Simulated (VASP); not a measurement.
CdH2O2: single point with LDA

Crystal: CdH2O2.

```
Cd H O
1.0
     3.51553    0.00000    0.00000
    -1.75776    3.04453    0.00000
     0.00000    0.00000    4.64298
Cd H O
1 2 2
Cartesian
  0.0000 0.0000 0.0000
  1.7578 1.0148 2.4081
  0.0000 2.0297 1.9349
  1.7578 1.0148 3.5257
  0.0000 2.0297 1.1172
```

This cell differs from its parent crystal: all H atoms moved -0.150 Å, as atom 2 towards its neighbour atom 4 (O) at 0.968 Å.

- Program: VASP 6.6.1
- Task: single point
- Functional: LDA
- Potentials or basis: VASP PAW LDA potentials, release 64 (Cd, H, O)
- Cutoff: 600 eV
- k mesh: 9 × 9 × 6
- Occupations: gaussian, width 0.05 eV
- Spin: no spin polarisation
- Dipole correction: no
- Further INCAR settings: ALGO = Normal; EDIFF = 1e-06; NBANDS = 21

```yaml
Pressure: 3.2 GPa
Largest_force: 14.596 eV/Å
Band_gap_on_the_k_mesh: 1.47 eV (least direct gap 1.74 eV)
```

Forces in eV/Å, atoms in the order of the input:
```
Cd    0.000   0.000  -0.373
H     0.000   0.000   3.819
H     0.000   0.000  14.559
O     0.000   0.000  -3.410
O     0.000   0.000 -14.596
```

Stress tensor (GPa, compression positive):
```
-5.13  0.00  0.00
 0.00 -5.13  0.00
 0.00  0.00 19.82
```

Levels at points of the mesh, in eV from the valence-band top:
```csv
k point,band 11,band 12,band 13,band 14,band 15,band 16
"(0.00, 0.00, 0.00)",-1.18,-0.27,-0.27,1.47,5.92,9.64
"(0.00, 0.00, 0.50)",-1.39,-0.03,-0.03,3.96,4.28,9.64
```

Run time: 61 s on 1 thread of Intel(R) Xeon(R) Processor (Emerald Rapids), on a shared host, peak memory 0.21 GiB.

Caveat: the cell differs from its parent crystal (all H atoms moved -0.150 Å, as atom 2 towards its neighbour atom 4 (O) at 0.968 Å); the stress differs along the axes, from -5 to 20 GPa; forces of over 1 eV/Å act on the atoms, so gaps and moduli don't describe the material at rest. A k mesh can miss the band edges.
